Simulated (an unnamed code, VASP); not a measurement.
## ZnO: VASP beside the unnamed code

The input INCAR:

```
SYSTEM = ZnO
PREC = Accurate ; ENCUT = 600
EDIFF = 1E-6 ; ISMEAR = -1
SIGMA = 0.01 ; LREAL = .False.
LASPH = .True. ; NELM = 120
ALGO = Normal ; ISIF = 2
LWAVE = .False. ; LCHARG = .False.
GGA = PE ; NBANDS = 86
GGA_COMPAT = .False.
```

The input KPOINTS:

```
Automatic mesh
0
Gamma
  1 1 2
  0 0 0
```

POSCAR

```
ZnO
1.0
    6.5598299800      0.0000000000      0.0000000000
   -3.2799149900      5.6809794100      0.0000000000
    0.0000000000      0.0000000000      5.2940484800
Zn O
8 8
Direct
    0.3349492311      0.1650003090      0.4998021017
    0.3349492311      0.6650003090      0.4998021017
    0.8349492311      0.1650003090      0.4998021017
    0.8349492311      0.6650003090      0.4998021017
    0.1650003090      0.3349492311      0.9998021017
    0.1650003090      0.8349492311      0.9998021017
    0.6650003090      0.3349492311      0.9998021017
    0.6650003090      0.8349492311      0.9998021017
    0.3325440422      0.1675064177      0.8805078983
    0.1675064177      0.3325440422      0.3805078983
    0.3325440422      0.6675064177      0.8805078983
    0.1675064177      0.8325440422      0.3805078983
    0.8325440422      0.1675064177      0.8805078983
    0.6675064177      0.3325440422      0.3805078983
    0.8325440422      0.6675064177      0.8805078983
    0.6675064177      0.8325440422      0.3805078983
```

Input for the unnamed code:

```yaml
crystal:
  lattice:
    - [6.55982998, 0.0, 0.0]
    - [-3.27991499, 5.68097941, 0.0]
    - [0.0, 0.0, 5.29404848]
  atoms:
    - { symbol: Zn, position: [0.3349492311267, 0.1650003089793, 0.4998021016823] }
    - { symbol: O, position: [0.3325440422008, 0.1675064176932, 0.8805078983177] }
    - { symbol: O, position: [0.1675064176932, 0.3325440422008, 0.3805078983177] }
    - { symbol: Zn, position: [0.3349492311267, 0.6650003089793, 0.4998021016823] }
    - { symbol: O, position: [0.3325440422008, 0.6675064176932, 0.8805078983177] }
    - { symbol: O, position: [0.1675064176932, 0.8325440422008, 0.3805078983177] }
    - { symbol: Zn, position: [0.8349492311267, 0.1650003089793, 0.4998021016823] }
    - { symbol: O, position: [0.8325440422008, 0.1675064176932, 0.8805078983177] }
    - { symbol: O, position: [0.6675064176932, 0.3325440422008, 0.3805078983177] }
    - { symbol: Zn, position: [0.8349492311267, 0.6650003089793, 0.4998021016823] }
    - { symbol: O, position: [0.8325440422008, 0.6675064176932, 0.8805078983177] }
    - { symbol: O, position: [0.6675064176932, 0.8325440422008, 0.3805078983177] }
    - { symbol: Zn, position: [0.1650003089793, 0.3349492311267, 0.9998021016823] }
    - { symbol: Zn, position: [0.1650003089793, 0.8349492311267, 0.9998021016823] }
    - { symbol: Zn, position: [0.6650003089793, 0.3349492311267, 0.9998021016823] }
    - { symbol: Zn, position: [0.6650003089793, 0.8349492311267, 0.9998021016823] }
basis:
  ecutwfc: 420.0
  ecutrho_ratio: 4
  xc_grid: 2
  fft_grid_basis: typed
  precision: f64
kpoints:
  mp_grid: { grid: [1, 1, 2] }
hamiltonian:
  pseudopotentials: { kind: paw, paw: { folder: soft_1 } }
scf:
  max_iter: 80
  self_checks: high
  occupations: { method: fermi_dirac, width: 0.01 }
output:
  forces: true
checkpoint:
  write: "../host.s2.run"
  compress: false
  write_wavefunctions: true
  write_every: 100000
```

Alike in both runs: task single point; functional PBE; k mesh 1 × 1 × 2; occupations fermi-dirac, width 0.01 eV; no spin polarisation.

|  | VASP | unnamed code |
| --- | --- | --- |
| version | VASP 6.6.1 | unnamed code |
| potentials or method | VASP PAW PBE potentials, release 64 (Zn, O), cutoff 600 eV | plane-wave PAW DFT |
| valence electrons in the cell | 144 | 144 |

The unnamed code gave:

| Quantity | Value |
| --- | --- |
| gap on the k mesh at the Fermi level (eV) | 0.63 |
| rms of the force components (eV/Å) | 0.107 |

**Question.** Which values does VASP return?

**Answer.** gap on the k mesh at the Fermi level (eV): 0.61; rms of the force components (eV/Å): 0.110.

The k mesh is coarse, so the values compare programs but aren't converged.

Cost of the runs:

|  | VASP | unnamed code |
| --- | --- | --- |
| wall time | not given | 0.79 s |
| run on | 1 core | 8 threads |
| processor | AMD EPYC 7R13 | Arm Neoverse V2 |
| launch command | `mpirun -np 1 vasp_std > vasp.out` | `dft run input.yaml --threads 8 --pin off --max-ram 19783MiB --backend cpu --events-out ev --progress --plain --runs-dir out` |

Each run was timed once on a host shared with other jobs, which can slow it. A time includes anything else that the run computed. The unnamed code was a development build.
